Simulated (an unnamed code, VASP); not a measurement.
**Two plane-wave programs on TiAl**

```
CELL_PARAMETERS angstrom
2.96173 0.00000 0.00000
-1.48087 2.56494 0.00000
0.00000 0.00000 4.80474
ATOMIC_POSITIONS crystal
Ti 0.00000 0.00000 0.00000
Al 0.33333 0.66667 0.50000
```

Change from the starting cell: strain +0.040 along x and y, +0.040 along z, atoms carried along.

Alike in both runs: task single point; functional PBEsol; k mesh 24 × 24 × 14; occupations gaussian, width 0.15 eV; no spin polarisation.

|  | VASP | unnamed code |
| --- | --- | --- |
| version | VASP 6.6.1 | unnamed code |
| potentials or method | VASP PAW PBE potentials, release 64 (Ti_sv, Al) | scalar-relativistic, plane waves, PAW |
| plane-wave cutoff (eV) | 520 | 420 |
| valence electrons in the cell | 15 | 15 |

```tsv
	VASP	unnamed code	unnamed code less VASP
gap on the k mesh at the Fermi level (eV)	none	none	-
pressure (GPa)	-10.5	-10.5	-0.01
traceless stress, the component that is largest in VASP (GPa)	-1.18	-1.22	-0.040
```

VASP's potentials were made for PBE, not for PBEsol. A gap of «none» marks a metal or a gap that the smearing closes. With one functional, cell and mesh, what is left measures potentials, basis and numerics.

Cost of the runs:

- unnamed code: 4.5 s of wall time on 2 threads of an Intel Xeon 6975P-C (Granite Rapids), started by `dft run input.yaml --threads 2 --pin off --max-ram 5120MiB --backend cpu --events-out ev --progress --plain --runs-dir out`.

Each run was timed once on a shared host, so it is rough. A time includes anything else that the run computed. The unnamed code was a development build.
